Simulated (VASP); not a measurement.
# PbC (I4/mmm) in VASP: single point with PBE

Aim: the single point of PbC with PBE.

Everything below comes from runs of VASP 6.6.1. Logs are shortened: lines on timing, memory, paths and dates and some standing lists are left out, and cuts for length are marked.

### Step 1. The cell of the first run

Symmetry: I4/mmm, No. 139, tetragonal system. Conventional cell: a = 5.439 Å, b = 5.439 Å, c = 8.075 Å, α = 90.00°, β = 90.00°, γ = 90.00°. Pb (site symmetry -4m2) has 8 C at 2.81 to 3.39 Å and 10 Pb at 3.39 to 4.04 Å within 4.1 Å. Pb (site symmetry 4/mmm) has 2 C at 2.72 Å and 8 Pb at 3.39 Å within 3.6 Å. Within 1.8 Å of C (site symmetry 4mm) lie 1 C at 1.32 Å. Within 1.8 Å of C (site symmetry 4/mmm) lie 2 C at 1.32 Å.

The cell was generated, and may not be a known phase.

### Step 2. Single point, PBE

INCAR reads:

```
PREC     = Accurate       # precision mode
ENCUT    = 600            # plane-wave cutoff, eV
EDIFF    = 1E-6           # SCF threshold, eV
ISMEAR   = 0              # smearing method
SIGMA    = 0.1            # smearing width, eV
LREAL    = F              # projectors in reciprocal space
LASPH    = T              # aspherical terms in the spheres
NELM     = 120            # most SCF steps
ALGO     = Normal         # electronic algorithm
ISIF     = 2              # what is computed and relaxed
LWAVE    = F              # write WAVECAR
LCHARG   = F              # write CHGCAR
GGA      = PE             # functional
NBANDS   = 36             # bands
GGA_COMPAT= F
```

KPOINTS reads:

```
Automatic mesh
0
Gamma
  4 4 4
```

POSCAR reads:

```
PbC
1.0
   -2.7193689426      2.7193689426      4.0373340376
    2.7193689426     -2.7193689426      4.0373340376
    2.7193689426      2.7193689426     -4.0373340376
Pb C
3 3
Direct
    0.7500000000      0.2500000000      0.5000000000
    0.2500000000      0.7500000000      0.5000000000
    0.0000000000      0.0000000000      0.0000000000
    0.3363922014      0.3363922014      0.0000000000
    0.6636077986      0.6636077986      0.0000000000
    0.5000000000      0.5000000000      0.0000000000
```

Potentials or basis: VASP PAW PBE potentials, release 64 (Pb_d, C).

Command:

```console
$ cat potpaw_PBE.64/Pb_d/POTCAR potpaw_PBE.64/C/POTCAR > POTCAR
$ mpirun -np 1 vasp_std > vasp.out
```

OUTCAR:

```text
PREC = Accurate
   ENCUT = 600
   EDIFF = 1E-6
   ISMEAR = 0
   LREAL = F
   LASPH = T
   NELM = 120
   ISIF = 2
   GGA = PE

 ion  position               nearest neighbor table
   1  0.750  0.250  0.500-   4 2.81   5 2.81   4 2.81   5 2.81   3 3.39   3 3.39   3 3.39   3 3.39
                             2 3.85   2 3.85   2 3.85   2 3.85   2 4.04   2 4.04
   2  0.250  0.750  0.500-   4 2.81   5 2.81   4 2.81   5 2.81   3 3.39   3 3.39   3 3.39   3 3.39
                             1 3.85   1 3.85   1 3.85   1 3.85   1 4.04   1 4.04
   3  0.000  0.000  0.000-   4 2.72   5 2.72   1 3.39   2 3.39   1 3.39   2 3.39   1 3.39   2 3.39
                             1 3.39   2 3.39
   4  0.336  0.336  0.000-   6 1.32   3 2.72   1 2.81   2 2.81   2 2.81   1 2.81
   5  0.664  0.664  0.000-   6 1.32   3 2.72   2 2.81   1 2.81   1 2.81   2 2.81
   6  0.500  0.500  0.000-   4 1.32   5 1.32

  LATTYP: Found a body centered tetragonal cell.
 ALAT       =     5.4387378852
 C/A-ratio  =     1.4846584347

  Lattice vectors:

 A1 = (  -2.7193689426,   2.7193689426,   4.0373340376)
 A2 = (   2.7193689426,  -2.7193689426,   4.0373340376)
 A3 = (   2.7193689426,   2.7193689426,  -4.0373340376)

Analysis of symmetry for initial positions (statically):
=====================================================================
 Subroutine PRICEL returns:
 Original cell was already a primitive cell.

 Routine SETGRP: Setting up the symmetry group for a
 body centered tetragonal supercell.

 Subroutine GETGRP returns: Found 16 space group operations
 (whereof 16 operations were pure point group operations)
 out of a pool of 16 trial point group operations.

The static configuration has the point symmetry D_4h.

Analysis of symmetry for dynamics (positions and initial velocities):
=====================================================================
 Subroutine PRICEL returns:
 Original cell was already a primitive cell.

 Routine SETGRP: Setting up the symmetry group for a
 body centered tetragonal supercell.

 Subroutine GETGRP returns: Found 16 space group operations
 (whereof 16 operations were pure point group operations)
 out of a pool of 16 trial point group operations.

The dynamic configuration has the point symmetry D_4h.

 Subroutine INISYM returns: Found 16 space group operations
 (whereof 16 operations are pure point group operations),
 and found     1 'primitive' translations

----------------------------------------------------------------------------------------

                                     Primitive cell

  volume of cell :     119.4238

  direct lattice vectors                    reciprocal lattice vectors
    -2.719368943  2.719368943  4.037334038     0.000000000  0.183866188  0.123844100
     2.719368943 -2.719368943  4.037334038     0.183866188  0.000000000  0.123844100
     2.719368943  2.719368943 -4.037334038     0.183866188  0.183866188  0.000000000

  length of vectors
     5.575840836  5.575840836  5.575840836     0.221684767  0.221684767  0.260026056

  position of ions in fractional coordinates (direct lattice)
     0.750000000  0.250000000  0.500000000
     0.250000000  0.750000000  0.500000000
     0.000000000  0.000000000  0.000000000
     0.336392201  0.336392201  0.000000000
     0.663607799  0.663607799  0.000000000
     0.500000000  0.500000000  0.000000000

  ion indices of the primitive-cell ions
   primitive index   ion index
                 1           1
                 2           2
                 3           3
                 4           4
                 5           5
                 6           6

----------------------------------------------------------------------------------------

 KPOINTS: Automatic mesh

Automatic generation of k-mesh.
 Grid dimensions read from file:
 generate k-points for:    4    4    4

 Generating k-lattice:

  Cartesian coordinates                     Fractional coordinates (reciprocal lattice)
     0.000000000  0.045966547  0.030961025     0.250000000  0.000000000  0.000000000
     0.045966547  0.000000000  0.030961025     0.000000000  0.250000000  0.000000000
     0.045966547  0.045966547  0.000000000     0.000000000  0.000000000  0.250000000

  Length of vectors
     0.055421192  0.055421192  0.065006514

  Shift w.r.t. Gamma in fractional coordinates (k-lattice)
     0.000000000  0.000000000  0.000000000

 Subroutine IBZKPT returns following result:
 ===========================================

 Found     13 irreducible k-points:

 Following reciprocal coordinates:
            Coordinates               Weight
  0.000000  0.000000  0.000000      1.000000
  0.250000  0.000000 -0.000000      8.000000
  0.500000  0.000000 -0.000000      4.000000
  0.250000  0.250000 -0.000000      8.000000
  0.500000  0.250000 -0.000000     16.000000
 -0.250000  0.250000  0.000000      4.000000
  0.500000  0.500000 -0.000000      2.000000
  0.250000  0.250000  0.250000      2.000000
 -0.250000  0.250000  0.250000      4.000000
  0.500000  0.500000  0.250000      4.000000
 -0.250000  0.500000  0.250000      8.000000
 -0.250000 -0.250000  0.250000      2.000000
  0.500000  0.500000  0.500000      1.000000
   k-points           NKPTS =     13   k-points in BZ     NKDIM =     13   number of bands    NBANDS=     36
   number of dos      NEDOS =    301   number of ions     NIONS =      6
   total plane-waves  NPLWV = 110592
   dimension x,y,z NGX =    48 NGY =   48 NGZ =   48
   dimension x,y,z NGXF=    96 NGYF=   96 NGZF=   96
   ions per type =               3   3
   NGX,Y,Z   is equivalent  to a cutoff of  14.31, 14.31, 14.31 a.u.
   NGXF,Y,Z  is equivalent  to a cutoff of  28.62, 28.62, 28.62 a.u.
 SYSTEM =  unknown system
   PREC   = accura    normal or accurate (medium, high low for compatibility)
   ISTART =      0    job   : 0-new  1-cont  2-samecut
   ICHARG =      2    charge: 1-file 2-atom 10-const
   ISPIN  =      1    spin polarized calculation?
   LNONCOLLINEAR =      F non collinear calculations
   LSORBIT =      F    spin-orbit coupling
   LASPH  =      T    aspherical Exc in radial PAW
   ENCUT  =  600.0 eV  44.10 Ry    6.64 a.u.  11.14 11.14 11.14*2*pi/ulx,y,z
   NELM   =    120;   NELMIN=  2; NELMDL= -5     # of ELM steps
   EDIFF  = 0.1E-05   stopping-criterion for ELM
   LREAL  =      F    real-space projection
   EDIFFG = 0.1E-04   stopping-criterion for IOM
   NSW    =      0    number of steps for IOM
   IBRION =     -1    ionic relax: 0-MD 1-quasi-New 2-CG
   NFREE  =      0    steps in history (QN), initial steepest desc. (CG)
   ISIF   =      2    stress and relaxation
   ISYM   =      2    0-nonsym 1-usesym 2-fastsym
   POTIM  = 0.5000    time-step for ionic-motion
   TEBEG  =    0.0;   TEEND  =   0.0 temperature during run
   PSTRESS=    0.0 pullay stress
   NELECT =      54.0000    total number of electrons
   NUPDOWN=      -1.0000    fix difference up-down
   EMIN   =  10.00;   EMAX   =-10.00  energy-range for DOS
   EFERMI =   0.00;   METHOD = LEGACY
   ISMEAR =     0;   SIGMA  =   0.10  broadening in eV -4-tet -1-fermi 0-gaus
   EFERMI_NEDOS =   21; number of points for ismear=-14 and -15
   IALGO  =     38    algorithm
   IMIX   =      4    mixing-type and parameters
     AMIX     =   0.40;   BMIX     =  1.00
     AMIX_MAG =   1.60;   BMIX_MAG =  1.00
  volume/ion in A,a.u.               =      19.90       134.32
  Fermi-wavevector in a.u.,A,eV,Ry     =   1.256538  2.374513 21.482086  1.578889
  Thomas-Fermi vector in A             =   2.390241
   LORBIT       =      0    0 simple, 1 ext, 2 COOP (PROOUT), +10 PAW based schemes
   GGA     = PE    functional components
   LHFCALC =     F    Hartree Fock is set to
   AEXX    =    0.0000 exact exchange contribution
   IVDW    =     0    specifies the selected vdW correction
   LEPSILON=     F    determine dielectric tensor
   LRPA    =     F    only Hartree local field effects (RPA)
 non-spin polarized calculation
 Gauss-broadening in eV      SIGMA  =   0.10
  energy-cutoff  :      600.00
  volume of cell :      119.42
 maximum number of plane-waves:      4004
 NGX is ok and might be reduce to    48
   NGX = 23   NGY = 23   NGZ = 23

 number of electron      53.9999997 magnetization

 Free energy of the ion-electron system (eV)
  ---------------------------------------------------
  ext. energy  EPLUGINS =         0.00000000
  ---------------------------------------------------
  free energy    TOTEN  =       -32.70646661 eV

  energy without entropy =      -32.69044961  energy(sigma->0) =      -32.69845811

 E-fermi :   6.2146     XC(G=0): -10.2303

 val. band max:        6.1794393886   @ k =   0.5000   0.2500  -0.0000
 cond. band min:       6.3236162902   @ k =  -0.2500   0.2500   0.2500
 fundamental gap:      0.1441769016
 Fermi energy:         6.2146354960

 k-point     1 :       0.0000    0.0000    0.0000
  band No.  band energies     occupation
      1     -10.7719      2.00000
      2     -10.7530      2.00000
      3     -10.7369      2.00000
      4     -10.7180      2.00000
      5     -10.7180      2.00000
      6     -10.6810      2.00000
[... 28 lines left out ...]
     35      11.5284      0.00000
     36      13.2535      0.00000

 k-point     2 :       0.2500    0.0000   -0.0000
  band No.  band energies     occupation
      1     -10.7763      2.00000
      2     -10.7437      2.00000
      3     -10.7395      2.00000
      4     -10.7202      2.00000
      5     -10.7127      2.00000
      6     -10.6585      2.00000
[... 28 lines left out ...]
     35      12.2544      0.00000
     36      12.5124      0.00000

 k-point     3 :       0.5000    0.0000   -0.0000
  band No.  band energies     occupation
      1     -10.7667      2.00000
      2     -10.7631      2.00000
      3     -10.7104      2.00000
      4     -10.6808      2.00000
      5     -10.6692      2.00000
      6     -10.6560      2.00000
[... 28 lines left out ...]
     35      11.9770      0.00000
     36      12.7647      0.00000

 k-point     4 :       0.2500    0.2500   -0.0000
  band No.  band energies     occupation
      1     -10.7990      2.00000
      2     -10.7427      2.00000
      3     -10.7159      2.00000
      4     -10.7113      2.00000
      5     -10.6911      2.00000
      6     -10.6389      2.00000
[... 28 lines left out ...]
     35      11.7764      0.00000
     36      12.2579      0.00000

 k-point     5 :       0.5000    0.2500   -0.0000
  band No.  band energies     occupation
      1     -10.7741      2.00000
      2     -10.7523      2.00000
      3     -10.7198      2.00000
      4     -10.6962      2.00000
      5     -10.6798      2.00000
      6     -10.6482      2.00000
[... 226 lines left out ...]
 k-point    11 :      -0.2500    0.5000    0.2500
  band No.  band energies     occupation
      1     -10.8157      2.00000
      2     -10.7727      2.00000
      3     -10.7442      2.00000
      4     -10.6943      2.00000
      5     -10.6903      2.00000
      6     -10.6321      2.00000
[... 28 lines left out ...]
     35      11.9078      0.00000
     36      13.3505      0.00000

 k-point    12 :      -0.2500   -0.2500    0.2500
  band No.  band energies     occupation
      1     -10.8094      2.00000
      2     -10.7609      2.00000
      3     -10.7609      2.00000
      4     -10.7322      2.00000
      5     -10.6967      2.00000
      6     -10.6653      2.00000
[... 28 lines left out ...]
     35      13.0399      0.00000
     36      13.0440      0.00000

 k-point    13 :       0.5000    0.5000    0.5000
  band No.  band energies     occupation
      1     -10.8638      2.00000
      2     -10.7794      2.00000
      3     -10.7794      2.00000
      4     -10.7073      2.00000
      5     -10.6659      2.00000
      6     -10.6240      2.00000
[... 28 lines left out ...]
     35      11.6468      0.00000
     36      13.1808      0.00000

------------------------ aborting loop because EDIFF is reached ----------------------------------------

  FORCE on cell =-STRESS in cart. coord.  units (eV):
  Direction    XX          YY          ZZ          XY          YZ          ZX
  --------------------------------------------------------------------------------------
  -------------------------------------------------------------------------------------
  Total        0.4117226      0.4117226     -0.2862127      0.0000000     -0.0000000      0.0000000
  in kB        5.5236267      5.5236267     -3.8397992      0.0000000     -0.0000000      0.0000000
  external PRESSURE =       2.4024847 kB  Pullay stress =       0.0000000 kB

 VOLUME and BASIS-vectors are now :
 -----------------------------------------------------------------------------
  energy-cutoff  :      600.00
  volume of cell :      119.42
      direct lattice vectors                 reciprocal lattice vectors
    -2.719368943  2.719368943  4.037334038     0.000000000  0.183866188  0.123844100
     2.719368943 -2.719368943  4.037334038     0.183866188  0.000000000  0.123844100
     2.719368943  2.719368943 -4.037334038     0.183866188  0.183866188  0.000000000

 POSITION                                       TOTAL-FORCE (eV/Angst)
 -----------------------------------------------------------------------------------
     -0.00000      2.71937      2.01867        -0.000000     -0.000000      0.000000
      2.71937     -0.00000      2.01867        -0.000000     -0.000000      0.000000
      0.00000      0.00000      0.00000        -0.000000     -0.000000      0.000000
      0.00000      0.00000      2.71626         0.000000      0.000000     -0.112027
      0.00000      0.00000      5.35841        -0.000000     -0.000000      0.112027
      0.00000      0.00000      4.03733        -0.000000     -0.000000      0.000000
 -----------------------------------------------------------------------------------
    total drift:                                0.000000     -0.000000      0.000000

  FREE ENERGIE OF THE ION-ELECTRON SYSTEM (eV)
  ---------------------------------------------------
  free  energy   TOTEN  =       -32.7064666098 eV

  energy  without entropy=      -32.6904496066  energy(sigma->0) =      -32.69845811
```

Run time: 2.2 min. Hardware: 1 thread of Intel Xeon 8481C, shared host; peak memory 0.34 GiB.

What came out:

* Free energy: -32.7065 eV
* Pressure: 0.2 GPa
* Largest force: 0.112 eV/Å
* Band gap on the k mesh: zero (bands 27 and 28 overlap by 1.67 eV)

Forces on the atoms (eV/Å):
```
Pb   0.000  0.000  0.000
Pb   0.000  0.000  0.000
Pb   0.000  0.000  0.000
C    0.000  0.000 -0.112
C    0.000  0.000  0.112
C    0.000  0.000  0.000
```

Stress tensor (GPa, compression positive):
```
 0.55  0.00  0.00
 0.00  0.55  0.00
 0.00  0.00 -0.38
```

Caveat: spin-orbit coupling is left out, which moves the levels of the heavy elements.

The gap in the log of VASP goes by the Fermi energy; the results here count the filled bands.